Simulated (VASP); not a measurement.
Here is a VASP 6.6.1 calculation.

Contents of POSCAR:

```
Na2S
1.0
    0.0000000000      3.2554374590      3.2554374590
    3.2554374590      0.0000000000      3.2554374590
    3.2554374590      3.2554374590      0.0000000000
Na S
2 1
Direct
    0.2500000000      0.2500000000      0.2500000000
    0.7500000000      0.7500000000      0.7500000000
    0.0000000000      0.0000000000      0.0000000000
```

Contents of INCAR.step1:

```
PREC = Accurate
ENCUT = 440
EDIFF = 1E-5
ISMEAR = 0
SIGMA = 0.01
LREAL = F
LASPH = T
NELM = 120
ALGO = Normal
ISIF = 2
LWAVE = T
NBANDS = 17
GGA = PE
GGA_COMPAT = F
```

INCAR.step2

```
PREC = Accurate
ENCUT = 440
EDIFF = 1E-6
ISMEAR = 0
SIGMA = 0.01
LREAL = F
LASPH = T
NELM = 120
ALGO = Normal
ISIF = 2
LWAVE = F
LCHARG = T
METAGGA = R2SCAN
LHFCALC = T
AEXX = 0.25
LMIXTAU = T
PRECFOCK = Normal
LELF = T
LVHAR = T
NBANDS = 17
ISTART = 1
GGA_COMPAT = F
```

Contents of KPOINTS:

```
regular mesh
0
Gamma
  6 6 6
```

Potentials or basis: VASP PAW PBE potentials, release 64 (Na_pv, S).

The run is started by

```sh
$ cat potpaw_PBE.64/Na_pv/POTCAR potpaw_PBE.64/S/POTCAR > POTCAR
$ cp INCAR.step1 INCAR
$ mpirun -np 1 vasp_std > vasp.out
$ cp INCAR.step2 INCAR
$ mpirun -np 1 vasp_std > vasp.out
```

(1) Estimate the band gap on the k mesh.

(2) What does it give for the pressure?

## Answers

(1) 4.52 eV.

(2) -0.4 GPa.

Caveat: the PAW data sets were made with another functional, which shifts forces and pressure a little.

Run time: the r2SCAN0 single point behind this (3 atoms in its input) needed 79 min (wall time) on one MPI rank of virtual AMD Turin. The host was shared with other jobs, which can slow a run.
